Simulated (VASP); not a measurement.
Crystal: ZnO.

```
Zn O
1.0
     3.24931    0.00000    0.00000
    -1.62465    2.81398    0.00000
     0.00000    0.00000    5.20571
Zn O
2 2
Direct
  0.66667 0.33333 0.00000
  0.33333 0.66667 0.50000
  0.33333 0.66667 0.87901
  0.66667 0.33333 0.37901
```

Program: VASP 6.6.1. Alike in all runs: task single point; no spin polarisation; cell as given.

**Question.** Order these runs on this cell by their band gap on the k mesh, lowest first.
A. level PBE; potentials or basis VASP PAW PBE potentials, release 64 (Zn, O_h); k mesh 9 × 9 × 5; cutoff (eV) 1340; smearing gaussian 0.02 eV
B. level PBE-based screened hybrid with 25 % exact exchange; potentials or basis VASP PAW PBE potentials, release 64 (Zn, O_h); k mesh 5 × 5 × 3; cutoff (eV) 1000; smearing fermi-dirac 0.05 eV; grid for exact exchange (PRECFOCK) Normal; share of exact exchange 0.25; screening parameter 0.20787 1/Å
C. level B3LYP; potentials or basis VASP PAW PBE potentials, release 64 (Zn, O); k mesh 5 × 5 × 3; cutoff (eV) 520; smearing fermi-dirac 0.05 eV; grid for exact exchange (PRECFOCK) Normal; share of exact exchange 0.2
D. level r2SCANh; potentials or basis VASP PAW PBE potentials, release 64 (Zn, O); k mesh 5 × 5 × 3; cutoff (eV) 520; smearing fermi-dirac 0.05 eV; grid for exact exchange (PRECFOCK) Normal; share of exact exchange 0.1
E. level PBEsol-based global hybrid with 25 % exact exchange; potentials or basis VASP PAW PBE potentials, release 64 (Zn, O); k mesh 5 × 5 × 3; cutoff (eV) 520; smearing fermi-dirac 0.05 eV; grid for exact exchange (PRECFOCK) Normal; share of exact exchange 0.25

**Answer.** A (0.79 eV), D (2.14 eV), B (2.48 eV), C (2.89 eV), E (3.12 eV).

Caveats: some runs use coarse meshes; semilocal functionals underestimate gaps, and a narrow one can read as zero (at least some runs).

Run times: 5 timed runs behind this (inputs of 4 atoms) needed 82 s to 1.7 h of wall time each (median 19 min), on one MPI rank of Intel Xeon 6975P-C (Granite Rapids) or Intel Xeon Platinum 8375C (Ice Lake). For example: PBE single point, 82 s; B3LYP single point, 19 min; r2SCANh single point, 31 min. Launch command: `mpirun -np 1 vasp_std > vasp.out`. Each time covers all that its run computed. The hosts were shared with other jobs.
